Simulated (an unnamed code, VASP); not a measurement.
Mg3BiSb: VASP beside the unnamed code

Contents of INCAR:

```
SYSTEM = Mg3BiSb
ALGO     = Normal         ! electronic algorithm
EDIFF    = 1E-7           ! SCF threshold, eV
EDIFFG   = -0.005         ! ionic threshold
ENCUT    = 600            ! plane-wave cutoff, eV
GGA      = PS             ! functional
IBRION   = 2              ! ionic algorithm
ISIF     = 3              ! what is computed and relaxed
ISMEAR   = 0              ! smearing method
KPAR     = 4            
LASPH    = .True.         ! aspherical terms in the spheres
LCHARG   = .False.        ! write CHGCAR
LREAL    = Auto         
LWAVE    = .False.        ! write WAVECAR
NELM     = 80             ! most SCF steps
NSW      = 100            ! ionic steps
PREC     = Accurate       ! precision mode
SIGMA    = 0.01           ! smearing width, eV
```

The input KPOINTS:

```
k-points
0
Gamma
  6 6 6
  0 0 0
```

File POSCAR:

```
Mg3BiSb
1.0
    0.0000000000      0.0029780134      7.2543214895
    6.8920307323      3.9949397920      0.0016313003
   -6.8920307323      3.9949397920      0.0016313003
Mg Bi Sb
9 3 3
Direct
    0.6320425199      0.3338347610      0.3374055254
    0.6320425199      0.6707388587      0.0005014276
    0.6318491330     -0.0034925795      0.6631740872
    0.3716965258      0.3292422065      0.9959088731
    0.3706317862      0.6700493837      0.6667551748
    0.3706317862      0.0000885082      0.3367160504
   -0.0015430031     -0.0105262333     -0.0101663083
   -0.0015430031      0.3231670251      0.6561404334
   -0.0013803152      0.6868359129      0.3535025796
    0.2170054251      0.3339180891      0.3318671873
    0.2170054251      0.6652005206      0.0005847558
    0.7850863126      0.3339448728      1.0006115395
    0.2277171489      0.0012106460      0.6678773126
    0.7743788693      0.6658219209      0.6666327740
    0.7743788693     -0.0000338926      0.3324885876
```

Input for the unnamed code:

```yaml
crystal:
  lattice:
    - [0.0, 0.0029780134, 7.2543214895]
    - [6.8920307323, 3.994939792, 0.0016313003]
    - [-6.8920307323, 3.994939792, 0.0016313003]
  atoms:
    - { symbol: Mg, position: [0.6320425199, 0.333834761, 0.3374055254] }
    - { symbol: Mg, position: [0.6320425199, 0.6707388587, 0.0005014276] }
    - { symbol: Mg, position: [0.631849133, -0.0034925795, 0.6631740872] }
    - { symbol: Mg, position: [0.3716965258, 0.3292422065, 0.9959088731] }
    - { symbol: Mg, position: [0.3706317862, 0.6700493837, 0.6667551748] }
    - { symbol: Mg, position: [0.3706317862, 8.85082e-05, 0.3367160504] }
    - { symbol: Mg, position: [-0.0015430031, -0.0105262333, -0.0101663083] }
    - { symbol: Mg, position: [-0.0015430031, 0.3231670251, 0.6561404334] }
    - { symbol: Mg, position: [-0.0013803152, 0.6868359129, 0.3535025796] }
    - { symbol: Bi, position: [0.2170054251, 0.3339180891, 0.3318671873] }
    - { symbol: Bi, position: [0.2170054251, 0.6652005206, 0.0005847558] }
    - { symbol: Sb, position: [0.2277171489, 0.001210646, 0.6678773126] }
    - { symbol: Bi, position: [0.7850863126, 0.3339448728, 1.0006115395] }
    - { symbol: Sb, position: [0.7743788693, 0.6658219209, 0.666632774] }
    - { symbol: Sb, position: [0.7743788693, -3.38926e-05, 0.3324885876] }
basis:
  ecutwfc: 420
kpoints:
  mp_grid: { grid: [6, 6, 6] }
hamiltonian:
  xc: pbesol
scf:
  occupations: { method: gaussian, width: 0.01 }
output:
  forces: true
  stress: true
  eigenvalues: true
relax:
  adjacent_minimum: "off"
  f_tol: 0.005
  max_steps: 80
  cell: { stress_tol: 0.05 }
```

Alike in both runs: task relaxation of cell and atoms; functional PBEsol; k mesh 6 × 6 × 6; occupations gaussian, width 0.01 eV; no spin polarisation.

```csv
,VASP,unnamed code
version,VASP 6.6.1,unnamed code
potentials or method,"VASP PAW PBE potentials, release 64 (Mg, Bi_d, Sb)","scalar-relativistic, plane waves, PAW"
plane-wave cutoff (eV),600,420
valence electrons in the cell,78,180
```

```tsv
	VASP	unnamed code	unnamed code less VASP
gap on the k mesh at the Fermi level, each at its own relaxed structure (eV)	0.06	0.08	+0.012
relaxed volume (Å³/atom)	26.66	26.66	+0.001
```

VASP's potentials were made for PBE, not for PBEsol. VASP's potentials hold 78 valence electrons a cell and the unnamed code's 180, so a difference there can come from the potentials and not from the codes.

Neither program's run includes spin-orbit coupling.

How long it took:

|  | VASP | unnamed code |
| --- | --- | --- |
| wall time | not given | 6.5 min |
| run on | 4 cores (one MPI rank each) | 4 threads |
| processor | Intel Xeon 6975P-C (Granite Rapids) | Arm Neoverse V2 |
| launch command | `mpirun -np 4 vasp_std > vasp.out` | `dft run input.yaml --threads 4 --pin off --max-ram 10240MiB --backend cpu --events-out ev --progress --plain --runs-dir out` |

Each time is that of a single run on a host shared with other jobs, which can slow it. The unnamed code's time covers its whole relaxation, of 5 steps. The unnamed code was a development build. These times show the scale of the cost.
